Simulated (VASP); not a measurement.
Wanted: the native input for a VASP 6.6.1 run.

```
Task                   : molecular dynamics
Functional             : PBE
Potentials or basis    : VASP PAW PBE potentials, release 64 (Hg, Se, Cl)
Cutoff                 : 520 eV
k mesh                 : 3 × 3 × 3
Occupations            : fermi-dirac, width 0.1 eV
Spin                   : no spin polarisation
Dipole correction      : no
Further INCAR settings : ALGO = Normal; EDIFF = 1e-05; NBANDS = 46; ISYM = 0; IBRION = 0; POTIM = 1.5; NSW = 20
```

The structure of Hg2SeCl6 (a cell with a defect) lies in POSCAR:

```
Hg2SeCl6
1.0
   -0.0882640000      4.9734160000      4.8741270000
    4.8683350000     -0.0699970000      4.8558590000
    4.9694210000      5.0562350000     -0.1710830000
Hg Se Cl
2 1 6
Direct
    0.2509870000      0.2564010000      0.2377980000
    0.7382900000      0.7550000000      0.7493680000
    0.9991030000      0.9937010000      0.0060390000
    0.7581460000      0.2406670000      0.2481420000
    0.2396440000      0.7559030000      0.2388490000
    0.2311520000      0.7666220000      0.7663330000
    0.7531530000      0.2316170000      0.7709480000
    0.2574910000      0.2325250000      0.7631870000
    0.7525050000      0.7746260000      0.2341320000
```

One way to write it, as run:

INCAR

```
  PREC = Accurate
  ENCUT = 520
  EDIFF = 1E-5
  ISMEAR = -1
  SIGMA = 0.1
  LREAL = F
  LASPH = T
  NELM = 100
  ALGO = Normal
  ISIF = 2
  LWAVE = F
  LCHARG = F
  GGA = PE
  NBANDS = 46
  IBRION = 0
  NSW = 20
  POTIM = 1.5
  TEBEG = 100.0
  TEEND = 100.0
  ISYM = 0
  NELMIN = 4
  RANDOM_SEED = 493643 0 0
  MDALGO = 1
  ANDERSEN_PROB = 0.0
```

KPOINTS

```
regular mesh
0
Gamma
  3 3 3
```

Potentials or basis: VASP PAW PBE potentials, release 64 (Hg, Se, Cl).

Launch:

```sh
$ cat potpaw_PBE.64/Hg/POTCAR potpaw_PBE.64/Se/POTCAR potpaw_PBE.64/Cl/POTCAR > POTCAR
$ mpirun -np 1 vasp_std > vasp.out
```

Run time: 11 min on 1 thread of Intel(R) Xeon(R) 6975P-C (Granite Rapids), with other jobs on the host, peak memory 0.65 GiB.
